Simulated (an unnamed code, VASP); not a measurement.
**BN in VASP and in the unnamed code**

The input INCAR:

```
SYSTEM = BN
ALGO = Normal
EDIFF = 1E-6
ENCUT = 600
GGA_COMPAT = .False.
ISIF = 2
ISMEAR = 0
LASPH = .True.
LCHARG = .False.
LREAL = .False.
LWAVE = .False.
NBANDS = 46
NELM = 120
PREC = Accurate
SIGMA = 0.01
```

KPOINTS

```
k-points
0
Gamma
  3 3 3
  0 0 0
```

POSCAR

```
BN
1.0
    0.0000000000      6.9906320000      4.3321820000
    2.5032640000      0.0000000000      4.3321820000
    2.5032640000      6.9906320000      0.0000000000
B N
8 8
Direct
    0.0000245000      0.0000245000      0.4999755000
    0.0000245000      0.0000245000      0.9999755000
    0.0000245000      0.5000245000      0.4999755000
    0.0000245000      0.5000245000      0.9999755000
    0.5000245000      0.0000245000      0.4999755000
    0.5000245000      0.0000245000      0.9999755000
    0.5000245000      0.5000245000      0.4999755000
    0.5000245000      0.5000245000      0.9999755000
    0.3333333333      0.3333333333      0.1666666667
    0.3333333333      0.3333333333      0.6666666667
    0.3333333333      0.8333333333      0.1666666667
    0.3333333333      0.8333333333      0.6666666667
    0.8333333333      0.3333333333      0.1666666667
    0.8333333333      0.3333333333      0.6666666667
    0.8333333333      0.8333333333      0.1666666667
    0.8333333333      0.8333333333      0.6666666667
```

Input for the unnamed code:

```yaml
crystal:
  lattice:
    a: 2.503264
    b: 6.990632
    c: 4.332182
    alpha: 90.0
    beta: 90.0
    gamma: 90.0
  space_group: 42
  setting:
    hermann_mauguin: Fmm2
  atoms:
    - { symbol: B, position: [0.5, 0.0, 0.500049] }
    - { symbol: "N", position: [0.5, 0.0, 0.16666666666666666] }
  reduce_to_primitive: true
  supercell: [2, 2, 2]
basis:
  ecutwfc: 450.0
kpoints:
  mp_grid:
    grid: [3, 3, 3]
hamiltonian:
  xc: lda
scf:
  occupations:
    method: fixed
output:
  core_levels:
    shells:
      B: "1s"
    eps_inf: 5.0
```

Alike in both runs: task single point; functional LDA; k mesh 3 × 3 × 3; no spin polarisation.

|  | VASP | unnamed code |
| --- | --- | --- |
| version | VASP 6.6.1 | unnamed code |
| potentials or method | VASP PAW LDA potentials, release 64 (B, N), cutoff 600 eV | plane waves, PAW |
| occupations | gaussian, width 0.01 eV | fixed |
| valence electrons in the cell | 64 | 64 |

The unnamed code gave:

| Property | Result |
| --- | --- |
| gap on the k mesh at the Fermi level (eV) | 3.66 |

Estimate VASP's values.

gap on the k mesh at the Fermi level (eV): 3.64.

LDA's correlation is that of Perdew and Zunger in VASP and of Perdew and Wang (1992) in the unnamed code.

The k mesh is coarse, so the values compare programs but aren't converged.
